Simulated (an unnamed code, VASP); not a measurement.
# One calculation of Be2ZnTe2Se, two programs

File INCAR:

```
SYSTEM = Be2ZnTe2Se
  ALGO = Normal
  EDIFF = 1E-6
  EDIFFG = -0.01
  ENCUT = 600
  GGA = PE
  IBRION = 2
  ISIF = 3
  ISMEAR = 0
  LASPH = .TRUE.
  LCHARG = .FALSE.
  LREAL = .FALSE.
  LWAVE = .FALSE.
  NELM = 60
  NSW = 100
  PREC = Accurate
  SIGMA = 0.1
```

File KPOINTS:

```
k-points
0
G
  10 10 4
  0 0 0
```

The input POSCAR:

```
Be2ZnTe2Se
1.0
    3.7801807638      0.0000000000      0.0000000000
    0.0000000000      3.7801807638      0.0000000000
    0.0000000000      0.0000000000     11.6257367805
Be Zn Te Se
2 1 2 1
Direct
    0.5000000000      0.0000000000      0.0187208636
    0.0000000000      0.5000000000      0.0187208636
    0.0000000000      0.0000000000      0.4593174685
    0.5000000000      0.5000000000      0.8837534397
    0.0000000000      0.0000000000      0.1533569720
    0.5000000000      0.5000000000      0.4661304427
```

Input for the unnamed code:

```yaml
crystal:
  lattice:
    - [3.7801807638, 0.0, 0.0]
    - [0.0, 3.7801807638, 0.0]
    - [0.0, 0.0, 11.6257367805]
  atoms:
    - { symbol: Be, position: [0.5, 0.0, 0.0187208636] }
    - { symbol: Be, position: [0.0, 0.5, 0.0187208636] }
    - { symbol: Zn, position: [0.0, 0.0, 0.4593174685] }
    - { symbol: Te, position: [0.5, 0.5, 0.8837534397] }
    - { symbol: Te, position: [0.0, 0.0, 0.153356972] }
    - { symbol: Se, position: [0.5, 0.5, 0.4661304427] }
basis:
  ecutwfc: 420
kpoints:
  mp_grid: { grid: [10, 10, 4] }
hamiltonian:
  xc: pbe
scf:
  occupations: { method: gaussian, width: 0.1 }
output:
  forces: true
  stress: true
  eigenvalues: true
  write_density: true
  write_potential: true
  elf: true
  volumetric_format: npy
relax:
  adjacent_minimum: "off"
  f_tol: 0.01
  max_steps: 80
  cell: { stress_tol: 0.05 }
```

Change from the starting cell: species swapped into the LaYMn2Si2 type (P4mm, No. 99).

Alike in both runs: task relaxation of cell and atoms; functional PBE; k mesh 10 × 10 × 4; occupations gaussian, width 0.1 eV; no spin polarisation.

```csv
,VASP,unnamed code
version,VASP 6.6.1,unnamed code
potentials or method,"VASP PAW PBE potentials, release 64 (Be, Zn, Te, Se)","scalar-relativistic, plane waves, PAW"
plane-wave cutoff (eV),600,420
valence electrons in the cell,34,64
```

The unnamed code gave:

```
gap on the k mesh at the Fermi level, each at its own relaxed structure (eV)  : none
relaxed volume (Å³/atom)                                                      : 26.91
relaxed length of the cell vector where the two differ most in proportion (Å) : 11.487
```

Problem. Which values does VASP return?

Solution. gap on the k mesh at the Fermi level, each at its own relaxed structure (eV): none; relaxed volume (Å³/atom): 27.18; relaxed length of the cell vector where the two differ most in proportion (Å): 11.586.

A gap of «none» marks a metal or a gap that the smearing closes. VASP's potentials hold 34 valence electrons a cell and the unnamed code's 64, so a difference there can come from the potentials and not from the codes.

Spin-orbit coupling is off throughout.

How long it took:

- unnamed code: 13 min of wall time on 1 thread of an AMD EPYC (Zen 3), started by `dft run input.yaml --threads 1 --pin off --max-ram 2560MiB --backend cpu --events-out ev --progress --plain --runs-dir out`.

Each time is that of a single run on a host shared with other jobs, which can slow it. The unnamed code's time covers its whole relaxation, of 8 steps. The unnamed code was a development build.
